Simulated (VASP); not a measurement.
# GaN (P2_1) in VASP: further runs

GaN is run at these levels: r2SCAN; tasks: single point.

All numbers are computed with VASP 6.6.1; they aren't measurements. Logs are shortened: lines on timing, memory, paths and dates and some standing lists are left out, and cuts for length are marked.

## (1) The cell of the first run

It takes space group P2_1 (No. 4, monoclinic). Conventional cell: a = 3.183 Å, b = 5.184 Å, c = 3.183 Å, α = 90.00°, β = 120.00°, γ = 90.00°. Within 2.2 Å of Ga (site symmetry 1) lie 3 N at 1.67 to 1.98 Å. N (site symmetry 1) has 3 Ga at 1.67 to 1.98 Å within 2.2 Å.

## (2) Single point, r2SCAN (mode 10 (563.9 1/cm) frozen in, largest displacement -0.300 Å)

POSCAR

```
GaN
1.0
    3.1830984305      0.0000000000      0.0000000000
   -1.5915492153      2.7566441036      0.0000000000
    0.0000000000      0.0000000000      5.1835962350
Ga N
2 2
Direct
    0.3180689906      0.6666666667      0.9991101043
    0.6819310094      0.3333333333      0.4991101043
    0.2390855410      0.6666666667      0.3758898957
    0.7609144590      0.3333333333      0.8758898957
```

INCAR.step1

```
ALGO     = Normal         # electronic algorithm
EDIFF    = 1E-4           # SCF threshold, eV
ENCUT    = 520            # plane-wave cutoff, eV
GGA      = PE             # functional
ISMEAR   = 0              # smearing method
LASPH    = True           # aspherical terms in the spheres
LCHARG   = False          # write CHGCAR
LREAL    = False          # projectors in reciprocal space
LWAVE    = True           # write WAVECAR
NBANDS   = 26             # bands
NELM     = 100            # most SCF steps
PREC     = Accurate       # precision mode
SIGMA    = 0.05           # smearing width, eV
```

INCAR.step2

```
ALGO     = Normal         # electronic algorithm
EDIFF    = 1E-6           # SCF threshold, eV
ENCUT    = 520            # plane-wave cutoff, eV
ISIF     = 2              # what is computed and relaxed
ISMEAR   = 0              # smearing method
ISTART   = 1            
LASPH    = True           # aspherical terms in the spheres
LCHARG   = False          # write CHGCAR
LMIXTAU  = True         
LREAL    = False          # projectors in reciprocal space
LWAVE    = False          # write WAVECAR
METAGGA  = R2SCAN         # meta-GGA
NBANDS   = 26             # bands
NELM     = 100            # most SCF steps
PREC     = Accurate       # precision mode
SIGMA    = 0.05           # smearing width, eV
```

KPOINTS

```
k-points
0
Gamma
  12 12 6
```

Potentials or basis: VASP PAW PBE potentials, release 64 (Ga_d, N).

The run is started by

```
cat potpaw_PBE.64/Ga_d/POTCAR potpaw_PBE.64/N/POTCAR > POTCAR
cp INCAR.step1 INCAR
mpirun -np 1 vasp_std > vasp.out
cp INCAR.step2 INCAR
mpirun -np 1 vasp_std > vasp.out
```

OUTCAR:

```text
EDIFF = 1E-6
   ENCUT = 520
   ISIF = 2
   ISMEAR = 0
   ISTART = 1
   LASPH = True
   LREAL = False
   METAGGA = R2SCAN
   NELM = 100
   PREC = Accurate

 ion  position               nearest neighbor table
   1  0.318  0.667  0.999-   4 1.67   3 1.97   4 1.98   4 2.24
   2  0.682  0.333  0.499-   3 1.67   4 1.97   3 1.98   3 2.24
   3  0.239  0.667  0.376-   2 1.67   1 1.97   2 1.98   2 2.24
   4  0.761  0.333  0.876-   1 1.67   2 1.97   1 1.98   1 2.24

  LATTYP: Found a hexagonal cell.
 ALAT       =     3.1830984305
 C/A-ratio  =     1.6284750058

  Lattice vectors:

 A1 = (   3.1830984305,   0.0000000000,   0.0000000000)
 A2 = (  -1.5915492153,   2.7566441036,   0.0000000000)
 A3 = (   0.0000000000,   0.0000000000,   5.1835962350)

Analysis of symmetry for initial positions (statically):
=====================================================================
 Subroutine PRICEL returns:
 Original cell was already a primitive cell.

 Routine SETGRP: Setting up the symmetry group for a
 hexagonal supercell.

 Subroutine GETGRP returns: Found  2 space group operations
 (whereof  1 operations were pure point group operations)
 out of a pool of 24 trial point group operations.

The static configuration has the point symmetry C_1 .
 The point group associated with its full space group is C_2 .

Analysis of symmetry for dynamics (positions and initial velocities):
=====================================================================
 Subroutine PRICEL returns:
 Original cell was already a primitive cell.

 Routine SETGRP: Setting up the symmetry group for a
 hexagonal supercell.

 Subroutine GETGRP returns: Found  2 space group operations
 (whereof  1 operations were pure point group operations)
 out of a pool of 24 trial point group operations.

The dynamic configuration has the point symmetry C_1 .
 The point group associated with its full space group is C_2 .

 Subroutine INISYM returns: Found  2 space group operations
 (whereof  1 operations are pure point group operations),
 and found     1 'primitive' translations

----------------------------------------------------------------------------------------

                                     Primitive cell

  volume of cell :      45.4843

  direct lattice vectors                    reciprocal lattice vectors
     3.183098430  0.000000000  0.000000000     0.314159308  0.181379961  0.000000000
    -1.591549215  2.756644104  0.000000000     0.000000000  0.362759922  0.000000000
     0.000000000  0.000000000  5.183596235     0.000000000  0.000000000  0.192916260

  length of vectors
     3.183098430  3.183098431  5.183596235     0.362759922  0.362759922  0.192916260

  position of ions in fractional coordinates (direct lattice)
     0.318068991  0.666666667  0.999110104
     0.681931009  0.333333333  0.499110104
     0.239085541  0.666666667  0.375889896
     0.760914459  0.333333333  0.875889896

  ion indices of the primitive-cell ions
   primitive index   ion index
                 1           1
                 2           2
                 3           3
                 4           4

----------------------------------------------------------------------------------------

 KPOINTS: k-points

Automatic generation of k-mesh.
 Grid dimensions read from file:
 generate k-points for:   12   12    6

 Generating k-lattice:

  Cartesian coordinates                     Fractional coordinates (reciprocal lattice)
     0.026179942  0.015114997  0.000000000     0.083333333  0.000000000  0.000000000
     0.000000000  0.030229993  0.000000000     0.000000000  0.083333333  0.000000000
     0.000000000  0.000000000  0.032152710     0.000000000  0.000000000  0.166666667

  Length of vectors
     0.030229994  0.030229993  0.032152710

  Shift w.r.t. Gamma in fractional coordinates (k-lattice)
     0.000000000  0.000000000  0.000000000

 Subroutine IBZKPT returns following result:
 ===========================================

 Found    296 irreducible k-points:

 Following reciprocal coordinates:
            Coordinates               Weight
  0.000000  0.000000  0.000000      1.000000
  0.083333  0.000000  0.000000      2.000000
  0.000000  0.083333  0.000000      2.000000
 -0.083333  0.083333  0.000000      2.000000
  0.166667 -0.000000  0.000000      2.000000
  0.000000  0.166667  0.000000      2.000000
[... 16 lines left out ...]
  0.166667  0.083333  0.000000      2.000000
 -0.083333  0.250000  0.000000      2.000000
 [... further k-points ...]
   k-points           NKPTS =    296   k-points in BZ     NKDIM =    296   number of bands    NBANDS=     26
   number of dos      NEDOS =    301   number of ions     NIONS =      4
   total plane-waves  NPLWV =  23040
   dimension x,y,z NGX =    24 NGY =   24 NGZ =   40
   dimension x,y,z NGXF=    48 NGYF=   48 NGZF=   80
   ions per type =               2   2
   NGX,Y,Z   is equivalent  to a cutoff of  12.53, 12.53, 12.83 a.u.
   NGXF,Y,Z  is equivalent  to a cutoff of  25.07, 25.07, 25.66 a.u.
 SYSTEM =  unknown system
   PREC   = accura    normal or accurate (medium, high low for compatibility)
   ISTART =      1    job   : 0-new  1-cont  2-samecut
   ICHARG =      0    charge: 1-file 2-atom 10-const
   ISPIN  =      1    spin polarized calculation?
   LNONCOLLINEAR =      F non collinear calculations
   LSORBIT =      F    spin-orbit coupling
   LASPH  =      T    aspherical Exc in radial PAW
   ENCUT  =  520.0 eV  38.22 Ry    6.18 a.u.   5.92  5.92  9.64*2*pi/ulx,y,z
   NELM   =    100;   NELMIN=  2; NELMDL=  0     # of ELM steps
   EDIFF  = 0.1E-05   stopping-criterion for ELM
   LREAL  =      F    real-space projection
   EDIFFG = 0.1E-04   stopping-criterion for IOM
   NSW    =      0    number of steps for IOM
   IBRION =     -1    ionic relax: 0-MD 1-quasi-New 2-CG
   NFREE  =      0    steps in history (QN), initial steepest desc. (CG)
   ISIF   =      2    stress and relaxation
   ISYM   =      2    0-nonsym 1-usesym 2-fastsym
   POTIM  = 0.5000    time-step for ionic-motion
   TEBEG  =    0.0;   TEEND  =   0.0 temperature during run
   PSTRESS=    0.0 pullay stress
   NELECT =      36.0000    total number of electrons
   NUPDOWN=      -1.0000    fix difference up-down
   EMIN   =  10.00;   EMAX   =-10.00  energy-range for DOS
   EFERMI =   0.00;   METHOD = LEGACY
   ISMEAR =     0;   SIGMA  =   0.05  broadening in eV -4-tet -1-fermi 0-gaus
   EFERMI_NEDOS =   21; number of points for ismear=-14 and -15
   IALGO  =     38    algorithm
   IMIX   =      4    mixing-type and parameters
     AMIX     =   0.40;   BMIX     =  1.00
     AMIX_MAG =   1.60;   BMIX_MAG =  1.00
  volume/ion in A,a.u.               =      11.37        76.74
  Fermi-wavevector in a.u.,A,eV,Ry     =   1.514334  2.861676 31.200984  2.293208
  Thomas-Fermi vector in A             =   2.624005
   LORBIT       =      0    0 simple, 1 ext, 2 COOP (PROOUT), +10 PAW based schemes
   METAGGA = R2SCAN    functional components
   LHFCALC =     F    Hartree Fock is set to
   AEXX    =    0.0000 exact exchange contribution
   IVDW    =     0    specifies the selected vdW correction
   LEPSILON=     F    determine dielectric tensor
   LRPA    =     F    only Hartree local field effects (RPA)
 non-spin polarized calculation
 Gauss-broadening in eV      SIGMA  =   0.05
  energy-cutoff  :      520.00
  volume of cell :       45.48
 maximum number of plane-waves:      1248
   NGX = 11   NGY = 11   NGZ = 19

 number of electron      35.9999991 magnetization

 Free energy of the ion-electron system (eV)
  ---------------------------------------------------
  ext. energy  EPLUGINS =         0.00000000
  ---------------------------------------------------
  free energy    TOTEN  =       -41.95736806 eV

  energy without entropy =      -41.95736806  energy(sigma->0) =      -41.95736806

 E-fermi :   5.5025     XC(G=0): -12.6387

 val. band max:        5.2484104363   @ k =   0.0000   0.0000   0.0000
 cond. band min:       7.3161903005   @ k =   0.0000   0.0000   0.0000
 fundamental gap:      2.0677798643
 Fermi energy:         5.5025022346

 k-point     1 :       0.0000    0.0000    0.0000
  band No.  band energies     occupation
      1     -12.1224      2.00000
      2     -11.2201      2.00000
      3      -8.9624      2.00000
      4      -8.9212      2.00000
      5      -8.8191      2.00000
      6      -8.8177      2.00000
[... 18 lines left out ...]
     25      16.9124      0.00000
     26      20.1930      0.00000

 k-point     2 :       0.0833    0.0000    0.0000
  band No.  band energies     occupation
      1     -12.0507      2.00000
      2     -11.1946      2.00000
      3      -8.9659      2.00000
      4      -8.8968      2.00000
      5      -8.8201      2.00000
      6      -8.7870      2.00000
[... 18 lines left out ...]
     25      16.6579      0.00000
     26      19.4280      0.00000

 k-point     3 :       0.0000    0.0833    0.0000
  band No.  band energies     occupation
      1     -12.0544      2.00000
      2     -11.1915      2.00000
      3      -8.9658      2.00000
      4      -8.9128      2.00000
      5      -8.8221      2.00000
      6      -8.7893      2.00000
[... 18 lines left out ...]
     25      17.4875      0.00000
     26      19.6383      0.00000

 k-point     4 :      -0.0833    0.0833    0.0000
  band No.  band energies     occupation
      1     -12.0676      2.00000
      2     -11.2016      2.00000
      3      -8.9563      2.00000
      4      -8.9182      2.00000
      5      -8.8136      2.00000
      6      -8.8055      2.00000
[... 18 lines left out ...]
     25      17.1610      0.00000
     26      19.9984      0.00000

 k-point     5 :       0.1667   -0.0000    0.0000
  band No.  band energies     occupation
      1     -11.8521      2.00000
      2     -11.1294      2.00000
      3      -8.9469      2.00000
      4      -8.8476      2.00000
      5      -8.7904      2.00000
      6      -8.7370      2.00000
[... 18 lines left out ...]
     25      17.1297      0.00000
     26      18.3996      0.00000

 k-point     6 :       0.0000    0.1667    0.0000
  band No.  band energies     occupation
      1     -11.8664      2.00000
      2     -11.1165      2.00000
      3      -8.9577      2.00000
      4      -8.9001      2.00000
      5      -8.7978      2.00000
      6      -8.7509      2.00000
[... 427 lines left out ...]
 k-point    21 :      -0.0833    0.1667    0.0000
  band No.  band energies     occupation
      1     -11.9549      2.00000
      2     -11.1552      2.00000
      3      -8.9587      2.00000
      4      -8.9170      2.00000
      5      -8.8094      2.00000
      6      -8.7777      2.00000
[... 18 lines left out ...]
     25      18.3674      0.00000
     26      18.8402      0.00000

 k-point    22 :      -0.1667    0.0833    0.0000
  band No.  band energies     occupation
      1     -11.9449      2.00000
      2     -11.1644      2.00000
      3      -8.9540      2.00000
      4      -8.8762      2.00000
      5      -8.8055      2.00000
      6      -8.7687      2.00000
[... 18 lines left out ...]
     25      16.9367      0.00000
     26      19.0717      0.00000

 k-point    23 :       0.1667    0.0833    0.0000
  band No.  band energies     occupation
      1     -11.6626      2.00000
      2     -11.0634      2.00000
      3      -8.9095      2.00000
      4      -8.8229      2.00000
      5      -8.7573      2.00000
      6      -8.6937      2.00000
[... 18 lines left out ...]
     25      17.9964      0.00000
     26      18.5132      0.00000

 k-point    24 :      -0.0833    0.2500    0.0000
  band No.  band energies     occupation
      1     -11.7402      2.00000
      2     -11.0720      2.00000
      3      -8.9564      2.00000
      4      -8.9059      2.00000
      5      -8.7834      2.00000
      6      -8.7452      2.00000
[... 18 lines left out ...]
     25      18.2721      0.00000
     26      19.3814      0.00000

 [... further k-points ...]
[... 5 lines left out ...]
  --------------------------------------------------------------------------------------
  -------------------------------------------------------------------------------------
  Total        7.5095438      4.0947085      2.4585803      8.2261385      0.0000000      0.0000000
  in kB      264.5222463    144.2353255     86.6030204    289.7641592      0.0000000      0.0000000
  external PRESSURE =     165.1201974 kB  Pullay stress =       0.0000000 kB

 VOLUME and BASIS-vectors are now :
 -----------------------------------------------------------------------------
  energy-cutoff  :      520.00
  volume of cell :       45.48
      direct lattice vectors                 reciprocal lattice vectors
     3.183098430  0.000000000  0.000000000     0.314159308  0.181379961  0.000000000
    -1.591549215  2.756644104  0.000000000     0.000000000  0.362759922  0.000000000
     0.000000000  0.000000000  5.183596235     0.000000000  0.000000000  0.192916260

 POSITION                                       TOTAL-FORCE (eV/Angst)
 -----------------------------------------------------------------------------------
     -0.04859      1.83776      5.17898         4.932678      3.130159      2.025946
      1.64014      0.91888      2.58719        -4.932678     -3.130159      2.025946
     -0.30000      1.83776      1.94846         5.942853      3.381664     -2.025946
      1.89155      0.91888      4.54026        -5.942853     -3.381664     -2.025946
 -----------------------------------------------------------------------------------
    total drift:                                0.000001      0.000002      0.012450

  FREE ENERGIE OF THE ION-ELECTRON SYSTEM (eV)
  ---------------------------------------------------
  free  energy   TOTEN  =       -41.9573680572 eV

  energy  without entropy=      -41.9573680572  energy(sigma->0) =      -41.95736806
```

Wall time 18 min (1 thread of Intel Xeon Platinum 8259CL at 2.50GHz (Skylake/Cascade Lake), shared host); peak memory 0.39 GiB.

What came out:

| Quantity | Value |
| --- | --- |
| Free energy | -41.9574 eV |
| Pressure | 16.5 GPa |
| Largest force | 7.131 eV/Å |
| Band gap on the k mesh | 2.07 eV, direct |

Forces on the atoms (eV/Å):
```
Ga   4.933  3.130  2.026
Ga  -4.933 -3.130  2.026
N    5.943  3.382 -2.026
N   -5.943 -3.382 -2.026
```

Caveat: the cell differs from its parent crystal (mode 10 (563.9 1/cm) frozen in, largest displacement -0.300 Å); the PAW data sets were made with another functional, which shifts forces and pressure a little.

(Part 1 of 2 ends here.)
